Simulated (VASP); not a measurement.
Here is a VASP 6.6.1 calculation.

INCAR

```
SYSTEM = PC30
PREC = Accurate
ENCUT = 520
EDIFF = 1E-6
ISMEAR = 0
SIGMA = 0.01
LREAL = Auto
LASPH = .TRUE.
NELM = 200
ALGO = Normal
ISIF = 2
LWAVE = .FALSE.
LCHARG = .FALSE.
ISPIN = 2
MAGMOM = 0.02 0.02 0 0 0.01 0 0 0.03 0 0 0.03 0.01 0.02 0.01 0.03 0.02 0.01 0.03 0.01 0 0.03 0.03 0 0 0.01 0 0.02 0.02 0 0 0.19
LORBIT = 11
NUPDOWN = 1.0
GGA = PE
NBANDS = 88
NELECT = 127.0
GGA_COMPAT = .FALSE.
```

Contents of KPOINTS:

```
Automatic mesh
0
Gamma
  1 1 1
  0.25 0.25 0.25
```

Contents of POSCAR:

```
PC30
1.0
   -3.5716218700      3.5716218700      3.5716218700
    3.5716218700     -3.5716218700      3.5716218700
    3.5716218700      3.5716218700     -3.5716218700
C P
30 1
Direct
    0.0055691921      0.0060880675      0.0057110752
    0.0055721314      0.2551239141      0.7567440611
    0.0012702047      0.5028505392      0.5057184962
    0.0012993642      0.7551126893      0.2534587711
    0.2539037586      0.0032856942      0.7538983374
    0.2532991660      0.2508187246      0.5057153923
    0.2533091746      0.7550961194      0.0014243285
    0.4950295004      0.0052972133      0.4951935157
    0.5055569534      0.2508101676      0.2534435168
    0.5055748950      0.5028567177      0.0014335867
    0.4950182197      0.7446000579      0.7559132260
    0.7537364761      0.0032768067      0.2540324482
    0.7566119307      0.2551337536      0.0057240877
    0.7537051814      0.5034181410      0.7538563211
    0.7557641827      0.7446003170      0.4951753412
    0.0014271229      0.0019763419      0.7525817793
    0.0042196914      0.2537537881      0.5041802439
    0.0022433424      0.5125468728      0.2631538800
    0.0042242026      0.7535557094      0.0043569853
    0.2523809618      0.0062284837      0.5048106109
    0.2629479971      0.2517765484      0.2631095362
    0.2629707804      0.5125344390      0.0023752685
    0.2523649884      0.7542023562      0.7568452719
    0.5046621276      0.0062212266      0.2525311443
    0.5040702743      0.2537967497      0.0043856887
    0.5046578025      0.5019433804      0.7568335238
    0.7524342413      0.0019811570      0.0015538295
    0.7524562984      0.2509827839      0.7526119041
    0.7566708910      0.5019208618      0.5048038571
    0.7567130793      0.7542056586      0.2525222778
    0.3792282109      0.6288120566      0.3793931572
```

Potentials or basis: VASP PAW PBE potentials, release 64 (C, P).

Run with:

```console
$ cat potpaw_PBE.64/C/POTCAR potpaw_PBE.64/P/POTCAR > POTCAR
$ mpirun -np 1 vasp_std > vasp.out
```

Question: What does it give for the largest force?

Answer: 0.023 eV/Å.

Forces on the atoms (eV/Å):
```
C    0.010 -0.005  0.010
C    0.006  0.006  0.005
C    0.003  0.009 -0.003
C    0.005 -0.003  0.005
C   -0.008  0.004  0.004
C    0.007  0.000  0.000
C    0.010 -0.003  0.004
C   -0.010  0.001 -0.005
C    0.002  0.003  0.007
C   -0.002  0.007  0.003
C   -0.013 -0.007  0.004
C    0.004  0.007 -0.008
C    0.006  0.007  0.006
C    0.006 -0.002  0.006
C    0.001 -0.005 -0.010
C   -0.001 -0.008 -0.007
C    0.006  0.006  0.010
C   -0.022  0.005  0.005
C    0.008  0.010  0.004
C    0.002  0.004 -0.005
C    0.002 -0.016  0.006
C    0.001  0.007 -0.018
C   -0.001 -0.005  0.006
C   -0.005  0.002  0.002
C    0.009  0.004 -0.002
C   -0.007  0.001  0.000
C   -0.007 -0.005 -0.004
C   -0.010 -0.006 -0.009
C    0.003 -0.001 -0.006
C    0.008 -0.009 -0.001
P   -0.011 -0.008 -0.008
```

Caveat: the k points lie up to 1.24 Å⁻¹ apart, too coarse for converged energies, forces and pressures; the cell carries a net charge on a neutralising background, which shifts energy and pressure; the total moment is fixed, so each spin has its own Fermi level and the state may be an excited one.

Run time: the PBE single point behind this (31 atoms in its input) needed 2.2 min on one MPI rank of Intel Xeon (Emerald Rapids). The host was shared, so the time is rough.
